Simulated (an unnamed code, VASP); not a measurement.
Two plane-wave programs on AlN

File INCAR:

```
PREC     = Accurate       # precision mode
ENCUT    = 520            # plane-wave cutoff, eV
EDIFF    = 1E-7           # SCF threshold, eV
ISMEAR   = 0              # smearing method
SIGMA    = 0.05           # smearing width, eV
LREAL    = F              # projectors in reciprocal space
LASPH    = T              # aspherical terms in the spheres
NELM     = 80             # most SCF steps
ALGO     = Normal         # electronic algorithm
ISIF     = 2              # what is computed and relaxed
LWAVE    = F              # write WAVECAR
LCHARG   = F              # write CHGCAR
NBANDS   = 26             # bands
```

Contents of KPOINTS:

```
Automatic mesh
0
Gamma
  8 6 4
```

The input POSCAR:

```
AlN
1.0
   -1.6378403119      2.8368226349      0.0000000000
    0.0000000000      0.0000000000      4.1006264518
    4.9135209358      2.8368226349      0.0000000000
Al N
4 4
Direct
    0.4117936748      0.7500000000      0.0363186162
    1.0000000000      0.7500000000      0.6666666667
    0.0000000000      0.2500000000      0.3333333333
    0.5000000000      0.2500000000      0.8333333333
    0.5000000000      0.2500000000      0.1666666667
    1.0000000000      0.2500000000      0.6666666667
    0.0000000000      0.7500000000      0.3333333333
    0.5000000000      0.7500000000      0.8333333333
```

Input for the unnamed code:

```yaml
crystal:
  lattice:
    - [-1.6378403119, 2.8368226349, 0.0]
    - [0.0, 0.0, 4.1006264518]
    - [4.9135209358, 2.8368226349, 0.0]
  atoms:
    - { symbol: Al, position: [0.4117936748, 0.75, 0.0363186162] }
    - { symbol: Al, position: [1.0, 0.75, 0.6666666667] }
    - { symbol: Al, position: [0.0, 0.25, 0.3333333333] }
    - { symbol: Al, position: [0.5, 0.25, 0.8333333333] }
    - { symbol: "N", position: [0.5, 0.25, 0.1666666667] }
    - { symbol: "N", position: [1.0, 0.25, 0.6666666667] }
    - { symbol: "N", position: [0.0, 0.75, 0.3333333333] }
    - { symbol: "N", position: [0.5, 0.75, 0.8333333333] }
basis:
  ecutwfc: 420
kpoints:
  mp_grid: { grid: [8, 6, 4] }
hamiltonian:
  xc: lda
  pseudopotentials: { kind: paw, paw: { folder: soft_1 } }
scf:
  occupations: { method: gaussian, width: 0.05 }
output:
  forces: true
  stress: true
  eigenvalues: true
```

Alike in both runs: task single point; functional LDA; k mesh 8 × 6 × 4; occupations gaussian, width 0.05 eV; no spin polarisation.

|  | VASP | unnamed code |
| --- | --- | --- |
| version | VASP 6.6.1 | unnamed code |
| potentials or method | VASP PAW LDA potentials, release 64 (Al, N), cutoff 520 eV | scalar-relativistic, plane waves, PAW |
| valence electrons in the cell | 32 | 32 |

|  | VASP | unnamed code | unnamed code less VASP |
| --- | --- | --- | --- |
| gap on the k mesh at the Fermi level (eV) | 0.47 | 0.44 | -0.026 |
| least direct gap on the mesh (eV) | 0.55 | 0.52 | -0.027 |
| rms of the force components (eV/Å) | 18.641 | 19.989 | +1.3475 |

LDA's correlation is that of Perdew and Zunger in VASP and of Perdew and Wang (1992) in the unnamed code. Atom by atom the forces differ by 1.354 eV/Å (rms over components).

How long it took:

|  | unnamed code | VASP |
| --- | --- | --- |
| wall time | 13 s | not given |
| run on | 2 threads | 1 core |
| processor | Arm Neoverse N1 | Intel Xeon 6975P-C |
| launch command | `dft run input.yaml --threads 2 --pin off --max-ram 4096MiB --backend cpu --events-out ev --progress --plain --runs-dir out` | `mpirun -np 1 vasp_std > vasp.out` |

Each run was timed once on a shared host, so it is rough. A run may also have computed things that aren't shown. The unnamed code was a development build. These times show the scale of the cost.
